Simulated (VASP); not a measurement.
# OsF3 (Pm-3m) in VASP: notebook, part 3 of 3

VASP 6.6.1. The steps go on from the part before.

**4. Single point, PBE, collinear spin**

The input, INCAR:

```
SYSTEM = OsF3
PREC = Accurate
ENCUT = 520
EDIFF = 1E-7
ISMEAR = 0
SIGMA = 0.05
LREAL = .FALSE.
LASPH = .TRUE.
NELM = 150
ALGO = Normal
ISIF = 2
LWAVE = .FALSE.
LCHARG = .FALSE.
ISPIN = 2
MAGMOM = 0.15 0 0 0
LORBIT = 11
LMAXMIX = 4
GGA = PE
NBANDS = 26
```

The input, KPOINTS:

```
regular mesh
0
G
  10 10 10
  0 0 0
```

The input, POSCAR:

```
OsF3
1.0
    4.0301740801      0.0000000000      0.0000000000
    0.0000000000      4.0301740801      0.0000000000
    0.0000000000      0.0000000000      4.0301740801
Os F
1 3
Direct
    0.0000000000      0.0000000000      0.0000000000
    0.5000000000      0.0000000000      0.0000000000
    0.0000000000      0.0000000000      0.5000000000
    0.0000000000      0.5000000000      0.0000000000
```

Potentials or basis: VASP PAW PBE potentials, release 64 (Os, F).

Started as:

```console
cat potpaw_PBE.64/Os/POTCAR potpaw_PBE.64/F/POTCAR > POTCAR
mpirun -np 1 vasp_std > vasp.out
```

OUTCAR:

```text
SYSTEM = OsF3
   PREC = Accurate
   ENCUT = 520
   EDIFF = 1E-7
   ISMEAR = 0
   LREAL = .FALSE.
   LASPH = .TRUE.
   NELM = 150
   ISIF = 2
   ISPIN = 2
   LORBIT = 11
   GGA = PE

 ion  position               nearest neighbor table
   1  0.000  0.000  0.000-   2 2.02   3 2.02   4 2.02   3 2.02   4 2.02   2 2.02
   2  0.500  0.000  0.000-   1 2.02   1 2.02
   3  0.000  0.000  0.500-   1 2.02   1 2.02
   4  0.000  0.500  0.000-   1 2.02   1 2.02

  LATTYP: Found a simple cubic cell.
 ALAT       =     4.0301740801

  Lattice vectors:

 A1 = (   4.0301740801,   0.0000000000,   0.0000000000)
 A2 = (   0.0000000000,   4.0301740801,   0.0000000000)
 A3 = (   0.0000000000,   0.0000000000,   4.0301740801)

Analysis of symmetry for initial positions (statically):
=====================================================================
 Subroutine PRICEL returns:
 Original cell was already a primitive cell.

 Routine SETGRP: Setting up the symmetry group for a
 simple cubic supercell.

 Subroutine GETGRP returns: Found 48 space group operations
 (whereof 48 operations were pure point group operations)
 out of a pool of 48 trial point group operations.

The static configuration has the point symmetry O_h .

Analysis of symmetry for dynamics (positions and initial velocities):
=====================================================================
 Subroutine PRICEL returns:
 Original cell was already a primitive cell.

 Routine SETGRP: Setting up the symmetry group for a
 simple cubic supercell.

 Subroutine GETGRP returns: Found 48 space group operations
 (whereof 48 operations were pure point group operations)
 out of a pool of 48 trial point group operations.

The dynamic configuration has the point symmetry O_h .

Analysis of structural, dynamic, and magnetic symmetry:
=====================================================================
 Subroutine PRICEL returns:
 Original cell was already a primitive cell.

 Routine SETGRP: Setting up the symmetry group for a
 simple cubic supercell.

 Subroutine GETGRP returns: Found 48 space group operations
 (whereof 48 operations were pure point group operations)
 out of a pool of 48 trial point group operations.

The overall configuration has the point symmetry O_h .

 Subroutine INISYM returns: Found 48 space group operations
 (whereof 48 operations are pure point group operations),
 and found     1 'primitive' translations

----------------------------------------------------------------------------------------

                                     Primitive cell

  volume of cell :      65.4593

  direct lattice vectors                    reciprocal lattice vectors
     4.030174080  0.000000000  0.000000000     0.248128240  0.000000000  0.000000000
     0.000000000  4.030174080  0.000000000     0.000000000  0.248128240  0.000000000
     0.000000000  0.000000000  4.030174080     0.000000000  0.000000000  0.248128240

  length of vectors
     4.030174080  4.030174080  4.030174080     0.248128240  0.248128240  0.248128240

  position of ions in fractional coordinates (direct lattice)
     0.000000000  0.000000000  0.000000000
     0.500000000  0.000000000  0.000000000
     0.000000000  0.000000000  0.500000000
     0.000000000  0.500000000  0.000000000

  ion indices of the primitive-cell ions
   primitive index   ion index
                 1           1
                 2           2
                 3           3
[... 75 lines left out ...]
   EDIFFG = 0.1E-05   stopping-criterion for IOM
   NSW    =      0    number of steps for IOM
   IBRION =     -1    ionic relax: 0-MD 1-quasi-New 2-CG
   NFREE  =      0    steps in history (QN), initial steepest desc. (CG)
   ISIF   =      2    stress and relaxation
   ISYM   =      2    0-nonsym 1-usesym 2-fastsym
   POTIM  = 0.5000    time-step for ionic-motion
   TEBEG  =    0.0;   TEEND  =   0.0 temperature during run
   PSTRESS=    0.0 pullay stress
   NELECT =      29.0000    total number of electrons
   NUPDOWN=      -1.0000    fix difference up-down
   EMIN   =  10.00;   EMAX   =-10.00  energy-range for DOS
   EFERMI =   0.00;   METHOD = LEGACY
   ISMEAR =     0;   SIGMA  =   0.05  broadening in eV -4-tet -1-fermi 0-gaus
   EFERMI_NEDOS =   21; number of points for ismear=-14 and -15
   IALGO  =     38    algorithm
   IMIX   =      4    mixing-type and parameters
     AMIX     =   0.40;   BMIX     =  1.00
     AMIX_MAG =   1.60;   BMIX_MAG =  1.00
  volume/ion in A,a.u.               =      16.36       110.44
  Fermi-wavevector in a.u.,A,eV,Ry     =   1.248007  2.358391 21.191366  1.557521
  Thomas-Fermi vector in A             =   2.382113
   LORBIT       =     11    0 simple, 1 ext, 2 COOP (PROOUT), +10 PAW based schemes
   GGA     = PE    functional components
   LHFCALC =     F    Hartree Fock is set to
   AEXX    =    0.0000 exact exchange contribution
   IVDW    =     0    specifies the selected vdW correction
   LEPSILON=     F    determine dielectric tensor
   LRPA    =     F    only Hartree local field effects (RPA)
 spin polarized calculation
 Gauss-broadening in eV      SIGMA  =   0.05
  energy-cutoff  :      520.00
  volume of cell :       65.46
 maximum number of plane-waves:      1791
 NGX is ok and might be reduce to    30

 number of electron      28.9999958 magnetization       0.2588109

 Free energy of the ion-electron system (eV)
  ---------------------------------------------------
  ext. energy  EPLUGINS =         0.00000000
  ---------------------------------------------------
  free energy    TOTEN  =       -21.04011049 eV

  energy without entropy =      -21.03792289  energy(sigma->0) =      -21.03901669

 E-fermi :   1.1898     XC(G=0):  -8.5669

 val. band max:        1.1412645171   @ k =   0.4000   0.3000   0.3000
 cond. band min:       1.2052971734   @ k =   0.5000   0.3000   0.3000
 fundamental gap:      0.0640326563
 Fermi energy:         1.1898484037

 spin component 1

 k-point     1 :       0.0000    0.0000    0.0000
  band No.  band energies     occupation
      1     -24.2335      1.00000
      2     -23.8208      1.00000
      3     -23.8208      1.00000
      4      -6.2398      1.00000
      5      -6.2397      1.00000
      6      -6.2397      1.00000
[... 685 lines left out ...]
     25      16.4979      0.00000
     26      16.7799      0.00000

 [... further k-points ...]

 spin component 2

 k-point     1 :       0.0000    0.0000    0.0000
  band No.  band energies     occupation
      1     -24.2064      1.00000
      2     -23.7934      1.00000
      3     -23.7933      1.00000
      4      -6.2270      1.00000
      5      -6.2269      1.00000
      6      -6.2269      1.00000
[... 685 lines left out ...]
     25      16.5227      0.00000
     26      16.8155      0.00000

 [... further k-points ...]

------------------------ aborting loop because EDIFF is reached ----------------------------------------

  FORCE on cell =-STRESS in cart. coord.  units (eV):
  Direction    XX          YY          ZZ          XY          YZ          ZX
  --------------------------------------------------------------------------------------
  -------------------------------------------------------------------------------------
  Total        0.3792959      0.3792959      0.3792959      0.0000000      0.0000000      0.0000000
  in kB        9.2836197      9.2836197      9.2836197      0.0000000      0.0000000      0.0000000
  external PRESSURE =       9.2836197 kB  Pullay stress =       0.0000000 kB

 VOLUME and BASIS-vectors are now :
 -----------------------------------------------------------------------------
  energy-cutoff  :      520.00
  volume of cell :       65.46
      direct lattice vectors                 reciprocal lattice vectors
     4.030174080  0.000000000  0.000000000     0.248128240  0.000000000  0.000000000
     0.000000000  4.030174080  0.000000000     0.000000000  0.248128240  0.000000000
     0.000000000  0.000000000  4.030174080     0.000000000  0.000000000  0.248128240

 POSITION                                       TOTAL-FORCE (eV/Angst)
 -----------------------------------------------------------------------------------
      0.00000      0.00000      0.00000         0.000000      0.000000      0.000000
      2.01509      0.00000      0.00000         0.000000      0.000000      0.000000
      0.00000      0.00000      2.01509         0.000000      0.000000      0.000000
      0.00000      2.01509      0.00000         0.000000      0.000000      0.000000
 -----------------------------------------------------------------------------------
    total drift:                                0.000000      0.000000      0.000000

  FREE ENERGIE OF THE ION-ELECTRON SYSTEM (eV)
  ---------------------------------------------------
  free  energy   TOTEN  =       -21.0401104915 eV

  energy  without entropy=      -21.0379228899  energy(sigma->0) =      -21.03901669

 total charge

# of ion       s       p       d       tot
------------------------------------------
    1        0.384   0.522   5.913   6.819
    2        1.726   4.362   0.000   6.088
    3        1.726   4.362   0.000   6.088
    4        1.726   4.362   0.000   6.088
--------------------------------------------------
tot          5.561  13.609   5.913  25.083

 magnetization (x)

# of ion       s       p       d       tot
------------------------------------------
    1        0.001   0.001   0.209   0.211
    2        0.000   0.014   0.000   0.014
    3        0.000   0.014   0.000   0.014
    4        0.000   0.014   0.000   0.014
--------------------------------------------------
tot          0.001   0.044   0.209   0.254
```

OSZICAR:

```text
N       E                     dE             d eps       ncg     rms          rms(c)
DAV:   1     0.191405471253E+03    0.19141E+03   -0.14993E+04  6056   0.102E+03
DAV:   2    -0.125958500058E+02   -0.20400E+03   -0.18944E+03  6276   0.293E+02
DAV:   3    -0.236556282845E+02   -0.11060E+02   -0.10825E+02  6898   0.648E+01
DAV:   4    -0.237417313476E+02   -0.86103E-01   -0.85996E-01  6272   0.646E+00
DAV:   5    -0.237423462499E+02   -0.61490E-03   -0.61487E-03  6574   0.525E-01    0.360E+01
DAV:   6    -0.211379122776E+02    0.26044E+01   -0.65689E+00  7656   0.216E+01    0.183E+01
DAV:   7    -0.210575725552E+02    0.80340E-01   -0.42475E-01  5958   0.478E+00    0.110E+01
DAV:   8    -0.210463885390E+02    0.11184E-01   -0.84700E-02  6140   0.242E+00    0.243E+00
DAV:   9    -0.210406027411E+02    0.57858E-02   -0.11352E-02  6032   0.765E-01    0.381E-01
DAV:  10    -0.210401047315E+02    0.49801E-03   -0.32232E-03  6328   0.391E-01    0.559E-01
DAV:  11    -0.210401194417E+02   -0.14710E-04   -0.16857E-04  6022   0.100E-01    0.904E-02
DAV:  12    -0.210401130316E+02    0.64101E-05   -0.20907E-05  6110   0.357E-02    0.376E-02
DAV:  13    -0.210401114738E+02    0.15579E-05   -0.57357E-06  5976   0.177E-02    0.941E-03
DAV:  14    -0.210401108363E+02    0.63748E-06   -0.68390E-07  6734   0.654E-03    0.226E-03
DAV:  15    -0.210401105626E+02    0.27370E-06   -0.92793E-08  4824   0.203E-03    0.467E-03
DAV:  16    -0.210401104915E+02    0.71064E-07   -0.27638E-08  4294   0.105E-03
   1 F= -.21040110E+02 E0= -.21039017E+02  d E =-.218760E-02  mag=     0.2588
```

Wall time 2.9 min (1 thread of Intel Xeon 8481C, shared host); peak memory 0.28 GiB.

Results:

| Item | Value |
| --- | --- |
| Free energy | -21.0401 eV |
| Pressure | 0.9 GPa |
| Net moment | 0.26 μB per cell |
| Site moments | Os +0.21; F +0.01 μB |
| Valence electrons inside the program's atomic spheres | Os 6.82; F 6.09 |

Caveat: a moment this small can come from the mesh or the smearing; spin-orbit coupling is left out, which moves the levels of the heavy elements.
